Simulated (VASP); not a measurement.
Crystal: Ru.

```xyz
2
Lattice="2.7435 0.0000 0.0000 -1.3717 2.3759 0.0000 0.0000 0.0000 4.3243" Properties=species:S:1:pos:R:3 pbc="T T T"
Ru    0.0000    1.5839    1.0811
Ru    1.3717    0.7920    3.2432
```

Base run:

```yaml
Program: VASP 6.6.1
Functional: PBEsol
Potentials_or_basis: VASP PAW PBE potentials, release 64 (Ru_pv)
Cutoff: 500 eV
k_mesh: 14 × 14 × 8
Occupations: fermi-dirac, width 0.05 eV
Spin: no spin polarisation
```

Its results: band gap on the k mesh zero (bands 14 and 15 overlap by 2.97 eV); pressure -17.0 GPa.

Question: The run is repeated on the same cell with these changes: cutoff from 500 eV to 400 eV; further incar settings from ALGO = Normal; EDIFF = 1e-06; NBANDS = 21 to ALGO = Normal; EDIFF = 1e-08; NBANDS = 21. What comes out?

Answer: Band gap on the k mesh zero (bands 14 and 15 overlap by 2.97 eV); pressure -17.9 GPa.

Caveats: the cell stands under tension; the PAW data sets were made with another functional, which shifts forces and pressure a little.

Timing: of two timed runs behind this (inputs of 2 atoms), the shorter needed 48 s of wall time and the longer 52 s, on one MPI rank of Intel Xeon 8481C. Of these: PBEsol single point, 48 s. Launch command: `mpirun -np 1 vasp_std > vasp.out`. The hosts were shared, so the times are rough.
